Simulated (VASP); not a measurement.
# Er3RuC (Pm-3m) in VASP: single point with PBE

Aim: the single point of Er3RuC with PBE.

Everything below comes from runs of VASP 6.6.1. Logs are shortened: lines on timing, memory, paths and dates and some standing lists are left out, and cuts for length are marked.

### 1 The cell of the first run

It takes space group Pm-3m (No. 221, cubic). Conventional cell: a = 4.472 Å, b = 4.472 Å, c = 4.472 Å, α = 90.00°, β = 90.00°, γ = 90.00°. Er (site symmetry 4/mmm) has 2 Ru at 2.24 Å within 3.0 Å. Ru (site symmetry m-3m) has 6 Er at 2.24 Å within 3.0 Å. Within 4.2 Å of C (site symmetry m-3m) lie 12 Er at 3.16 Å and 8 Ru at 3.87 Å.

The cell was generated, and may not be a known phase.

### 2 Single point, PBE

Input file INCAR:

```
ALGO = All
EDIFF = 1E-6
ENCUT = 800
GGA = PE
GGA_COMPAT = False
ISEARCH = 1
ISIF = 2
ISMEAR = 0
KPAR = 4
LASPH = True
LCHARG = True
LMAXMIX = 6
LREAL = False
LVHAR = True
LWAVE = False
NBANDS = 50
NELM = 300
PREC = Accurate
SIGMA = 0.1
```

Input file KPOINTS:

```
k-points
0
Gamma
  4 4 4
```

Input file POSCAR:

```
Er3RuC
1.0
    4.4717165800      0.0000000000      0.0000000000
    0.0000000000      4.4717165800      0.0000000000
    0.0000000000      0.0000000000      4.4717165800
Er Ru C
3 1 1
Direct
    0.0000000000      0.5000000000      0.5000000000
    0.5000000000      0.0000000000      0.5000000000
    0.5000000000      0.5000000000      0.0000000000
    0.5000000000      0.5000000000      0.5000000000
    0.0000000000      0.0000000000      0.0000000000
```

Potentials or basis: VASP PAW PBE potentials, release 64 (Er, Ru_pv, C).

Command:

```
> cat potpaw_PBE.64/Er/POTCAR potpaw_PBE.64/Ru_pv/POTCAR potpaw_PBE.64/C/POTCAR > POTCAR
> mpirun -np 4 vasp_std > vasp.out
```

OUTCAR:

```text
EDIFF = 1E-6
   ENCUT = 800
   GGA = PE
   ISIF = 2
   ISMEAR = 0
   LASPH = True
   LREAL = False
   NELM = 300
   PREC = Accurate

 ion  position               nearest neighbor table
   1  0.000  0.500  0.500-   4 2.24   4 2.24   2 3.16   3 3.16   2 3.16   2 3.16   3 3.16   3 3.16
                             3 3.16   2 3.16
   2  0.500  0.000  0.500-   4 2.24   4 2.24   1 3.16   3 3.16   1 3.16   3 3.16   3 3.16   3 3.16
                             1 3.16   1 3.16
   3  0.500  0.500  0.000-   4 2.24   4 2.24   1 3.16   1 3.16   2 3.16   2 3.16   2 3.16   2 3.16
                             1 3.16   1 3.16
   4  0.500  0.500  0.500-   1 2.24   2 2.24   3 2.24   3 2.24   2 2.24   1 2.24
   5  0.000  0.000  0.000-

  LATTYP: Found a simple cubic cell.
 ALAT       =     4.4717165800

  Lattice vectors:

 A1 = (   4.4717165800,   0.0000000000,   0.0000000000)
 A2 = (   0.0000000000,   4.4717165800,   0.0000000000)
 A3 = (   0.0000000000,   0.0000000000,   4.4717165800)

Analysis of symmetry for initial positions (statically):
=====================================================================
 Subroutine PRICEL returns:
 Original cell was already a primitive cell.

 Routine SETGRP: Setting up the symmetry group for a
 simple cubic supercell.

 Subroutine GETGRP returns: Found 48 space group operations
 (whereof 48 operations were pure point group operations)
 out of a pool of 48 trial point group operations.

The static configuration has the point symmetry O_h .

Analysis of symmetry for dynamics (positions and initial velocities):
=====================================================================
 Subroutine PRICEL returns:
 Original cell was already a primitive cell.

 Routine SETGRP: Setting up the symmetry group for a
 simple cubic supercell.

 Subroutine GETGRP returns: Found 48 space group operations
 (whereof 48 operations were pure point group operations)
 out of a pool of 48 trial point group operations.

The dynamic configuration has the point symmetry O_h .

 Subroutine INISYM returns: Found 48 space group operations
 (whereof 48 operations are pure point group operations),
 and found     1 'primitive' translations

----------------------------------------------------------------------------------------

                                     Primitive cell

  volume of cell :      89.4176

  direct lattice vectors                    reciprocal lattice vectors
     4.471716580  0.000000000  0.000000000     0.223627768  0.000000000  0.000000000
     0.000000000  4.471716580  0.000000000     0.000000000  0.223627768  0.000000000
     0.000000000  0.000000000  4.471716580     0.000000000  0.000000000  0.223627768

  length of vectors
     4.471716580  4.471716580  4.471716580     0.223627768  0.223627768  0.223627768

  position of ions in fractional coordinates (direct lattice)
     0.000000000  0.500000000  0.500000000
     0.500000000  0.000000000  0.500000000
     0.500000000  0.500000000  0.000000000
     0.500000000  0.500000000  0.500000000
     0.000000000  0.000000000  0.000000000

  ion indices of the primitive-cell ions
   primitive index   ion index
                 1           1
                 2           2
                 3           3
                 4           4
                 5           5

----------------------------------------------------------------------------------------

 KPOINTS: k-points

Automatic generation of k-mesh.
 Grid dimensions read from file:
 generate k-points for:    4    4    4

 Generating k-lattice:

  Cartesian coordinates                     Fractional coordinates (reciprocal lattice)
     0.055906942  0.000000000  0.000000000     0.250000000  0.000000000  0.000000000
     0.000000000  0.055906942  0.000000000     0.000000000  0.250000000  0.000000000
     0.000000000  0.000000000  0.055906942     0.000000000  0.000000000  0.250000000

  Length of vectors
     0.055906942  0.055906942  0.055906942

  Shift w.r.t. Gamma in fractional coordinates (k-lattice)
     0.000000000  0.000000000  0.000000000

 Subroutine IBZKPT returns following result:
 ===========================================

 Found     10 irreducible k-points:

 Following reciprocal coordinates:
            Coordinates               Weight
  0.000000  0.000000  0.000000      1.000000
  0.250000  0.000000  0.000000      6.000000
  0.500000  0.000000  0.000000      3.000000
  0.250000  0.250000  0.000000     12.000000
  0.500000  0.250000  0.000000     12.000000
  0.500000  0.500000  0.000000      3.000000
  0.250000  0.250000  0.250000      8.000000
  0.500000  0.250000  0.250000     12.000000
  0.500000  0.500000  0.250000      6.000000
  0.500000  0.500000  0.500000      1.000000
   k-points           NKPTS =     10   k-points in BZ     NKDIM =     10   number of bands    NBANDS=     50
   number of dos      NEDOS =    301   number of ions     NIONS =      5
   total plane-waves  NPLWV =  74088
   dimension x,y,z NGX =    42 NGY =   42 NGZ =   42
   dimension x,y,z NGXF=    84 NGYF=   84 NGZF=   84
   ions per type =               3   1   1
   NGX,Y,Z   is equivalent  to a cutoff of  15.61, 15.61, 15.61 a.u.
   NGXF,Y,Z  is equivalent  to a cutoff of  31.23, 31.23, 31.23 a.u.
 SYSTEM =  unknown system
   PREC   = accura    normal or accurate (medium, high low for compatibility)
   ISTART =      0    job   : 0-new  1-cont  2-samecut
   ICHARG =      2    charge: 1-file 2-atom 10-const
   ISPIN  =      1    spin polarized calculation?
   LNONCOLLINEAR =      F non collinear calculations
   LSORBIT =      F    spin-orbit coupling
   LASPH  =      T    aspherical Exc in radial PAW
   ENCUT  =  800.0 eV  58.80 Ry    7.67 a.u.  10.31 10.31 10.31*2*pi/ulx,y,z
   NELM   =    300;   NELMIN=  2; NELMDL= -5     # of ELM steps
   EDIFF  = 0.1E-05   stopping-criterion for ELM
   LREAL  =      F    real-space projection
   EDIFFG = 0.1E-04   stopping-criterion for IOM
   NSW    =      0    number of steps for IOM
   IBRION =     -1    ionic relax: 0-MD 1-quasi-New 2-CG
   NFREE  =      0    steps in history (QN), initial steepest desc. (CG)
   ISIF   =      2    stress and relaxation
   ISYM   =      2    0-nonsym 1-usesym 2-fastsym
   POTIM  = 0.5000    time-step for ionic-motion
   TEBEG  =    0.0;   TEEND  =   0.0 temperature during run
   PSTRESS=    0.0 pullay stress
   NELECT =      84.0000    total number of electrons
   NUPDOWN=      -1.0000    fix difference up-down
   EMIN   =  10.00;   EMAX   =-10.00  energy-range for DOS
   EFERMI =   0.00;   METHOD = LEGACY
   ISMEAR =     0;   SIGMA  =   0.10  broadening in eV -4-tet -1-fermi 0-gaus
   EFERMI_NEDOS =   21; number of points for ismear=-14 and -15
   IALGO  =     58    algorithm
   IMIX   =      4    mixing-type and parameters
     AMIX     =   0.40;   BMIX     =  1.00
     AMIX_MAG =   1.60;   BMIX_MAG =  1.00
  volume/ion in A,a.u.               =      17.88       120.68
  Fermi-wavevector in a.u.,A,eV,Ry     =   1.603345  3.029883 34.976705  2.570715
  Thomas-Fermi vector in A             =   2.700023
   LORBIT       =      0    0 simple, 1 ext, 2 COOP (PROOUT), +10 PAW based schemes
   GGA     = PE    functional components
   LHFCALC =     F    Hartree Fock is set to
   AEXX    =    0.0000 exact exchange contribution
   IVDW    =     0    specifies the selected vdW correction
   LEPSILON=     F    determine dielectric tensor
   LRPA    =     F    only Hartree local field effects (RPA)
 non-spin polarized calculation
 Gauss-broadening in eV      SIGMA  =   0.10
  energy-cutoff  :      800.00
  volume of cell :       89.42
 maximum number of plane-waves:      4636
 NGX is ok and might be reduce to    42

 number of electron      83.9999978 magnetization

 Free energy of the ion-electron system (eV)
  ---------------------------------------------------
  ext. energy  EPLUGINS =         0.00000000
  ---------------------------------------------------
  free energy    TOTEN  =       -20.78166945 eV

  energy without entropy =      -20.50946697  energy(sigma->0) =      -20.64556821

 E-fermi :   4.8633     XC(G=0): -11.8020

 val. band max:        4.8571551542   @ k =   0.0000   0.0000   0.0000
 cond. band min:       4.8699498527   @ k =   0.5000   0.2500   0.0000
 fundamental gap:      0.0127946985
 Fermi energy:         4.8632786596

 k-point     1 :       0.0000    0.0000    0.0000
  band No.  band energies     occupation
      1     -43.2840      2.00000
      2     -43.1339      2.00000
      3     -43.1339      2.00000
      4     -39.0761      2.00000
      5     -39.0761      2.00000
      6     -39.0761      2.00000
[... 42 lines left out ...]
     49       5.9011      0.00000
     50       8.9299      0.00000

 k-point     2 :       0.2500    0.0000    0.0000
  band No.  band energies     occupation
      1     -43.3313      2.00000
      2     -43.2096      2.00000
      3     -43.1337      2.00000
      4     -39.0751      2.00000
      5     -39.0751      2.00000
      6     -38.8518      2.00000
[... 42 lines left out ...]
     49       7.3727      0.00000
     50       8.6571      0.00000

 k-point     3 :       0.5000    0.0000    0.0000
  band No.  band energies     occupation
      1     -43.4200      2.00000
      2     -43.2339      2.00000
      3     -43.1335      2.00000
      4     -39.0742      2.00000
      5     -39.0742      2.00000
      6     -38.6350      2.00000
[... 42 lines left out ...]
     49       7.0826      0.00000
     50       7.0820      0.00000

 k-point     4 :       0.2500    0.2500    0.0000
  band No.  band energies     occupation
      1     -43.3451      2.00000
      2     -43.2830      2.00000
      3     -43.1690      2.00000
      4     -39.0742      2.00000
      5     -38.8529      2.00000
      6     -38.8490      2.00000
[... 42 lines left out ...]
     49       7.6477      0.00000
     50       7.9509      0.00000

 k-point     5 :       0.5000    0.2500    0.0000
  band No.  band energies     occupation
      1     -43.4196      2.00000
      2     -43.3154      2.00000
      3     -43.1745      2.00000
      4     -39.0733      2.00000
      5     -38.8501      2.00000
      6     -38.6343      2.00000
[... 42 lines left out ...]
     49       6.8080      0.00000
     50       7.9318      0.00000

 k-point     6 :       0.5000    0.5000    0.0000
  band No.  band energies     occupation
      1     -43.4192      2.00000
      2     -43.4192      2.00000
      3     -43.1834      2.00000
      4     -39.0723      2.00000
      5     -38.6335      2.00000
      6     -38.6335      2.00000
[... 42 lines left out ...]
     49       6.6302      0.00000
     50       9.1625      0.00000

 k-point     7 :       0.2500    0.2500    0.2500
  band No.  band energies     occupation
      1     -43.3538      2.00000
      2     -43.2827      2.00000
      3     -43.2827      2.00000
      4     -38.8540      2.00000
      5     -38.8482      2.00000
      6     -38.8482      2.00000
[... 42 lines left out ...]
     49       7.2845      0.00000
     50       7.3292      0.00000

 k-point     8 :       0.5000    0.2500    0.2500
  band No.  band energies     occupation
      1     -43.4192      2.00000
      2     -43.3299      2.00000
      3     -43.2824      2.00000
      4     -38.8513      2.00000
      5     -38.8473      2.00000
      6     -38.6335      2.00000
[... 42 lines left out ...]
     49       7.5564      0.00000
     50       7.7339      0.00000

 k-point     9 :       0.5000    0.5000    0.2500
  band No.  band energies     occupation
      1     -43.4188      2.00000
      2     -43.4188      2.00000
      3     -43.3058      2.00000
      4     -38.8485      2.00000
      5     -38.6328      2.00000
      6     -38.6328      2.00000
[... 42 lines left out ...]
     49       8.0129      0.00000
     50       8.0592      0.00000

 k-point    10 :       0.5000    0.5000    0.5000
  band No.  band energies     occupation
      1     -43.4183      2.00000
      2     -43.4183      2.00000
      3     -43.4183      2.00000
      4     -38.6320      2.00000
      5     -38.6320      2.00000
      6     -38.6320      2.00000
[... 42 lines left out ...]
     49       7.1048      0.00000
     50       7.3201      0.00000

------------------------ aborting loop because EDIFF is reached ----------------------------------------

  FORCE on cell =-STRESS in cart. coord.  units (eV):
  Direction    XX          YY          ZZ          XY          YZ          ZX
  --------------------------------------------------------------------------------------
  -------------------------------------------------------------------------------------
  Total       23.7946703     23.7946703     23.7946703      0.0000000      0.0000000     -0.0000000
  in kB      426.3511751    426.3511751    426.3511751      0.0000000      0.0000000     -0.0000000
  external PRESSURE =     426.3511751 kB  Pullay stress =       0.0000000 kB

 VOLUME and BASIS-vectors are now :
 -----------------------------------------------------------------------------
  energy-cutoff  :      800.00
  volume of cell :       89.42
      direct lattice vectors                 reciprocal lattice vectors
     4.471716580  0.000000000  0.000000000     0.223627768  0.000000000  0.000000000
     0.000000000  4.471716580  0.000000000     0.000000000  0.223627768  0.000000000
     0.000000000  0.000000000  4.471716580     0.000000000  0.000000000  0.223627768

 POSITION                                       TOTAL-FORCE (eV/Angst)
 -----------------------------------------------------------------------------------
      0.00000      2.23586      2.23586         0.000000      0.000000      0.000000
      2.23586      0.00000      2.23586         0.000000      0.000000      0.000000
      2.23586      2.23586      0.00000         0.000000      0.000000      0.000000
      2.23586      2.23586      2.23586         0.000000      0.000000      0.000000
      0.00000      0.00000      0.00000         0.000000      0.000000      0.000000
 -----------------------------------------------------------------------------------
    total drift:                                0.000000     -0.000000      0.000000

  FREE ENERGIE OF THE ION-ELECTRON SYSTEM (eV)
  ---------------------------------------------------
  free  energy   TOTEN  =       -20.7816694478 eV

  energy  without entropy=      -20.5094686349  energy(sigma->0) =      -20.64556904
```

Wall time 5.8 min (4 MPI ranks of Intel Xeon Platinum 8488C (Sapphire Rapids), shared host); peak memory 0.38 GiB.

Results:

* Free energy: -20.7817 eV
* Pressure: 42.6 GPa
* Band gap on the k mesh: zero (bands 42 and 43 overlap by 0.11 eV)

Caveat: the cell stands under pressure; spin-orbit coupling is left out, which moves the levels of the heavy elements; semilocal functionals describe open f shells poorly, which spoils levels, moments and volumes. Spin polarisation is off, so any magnetic state and its effect on volume and gap are missing.
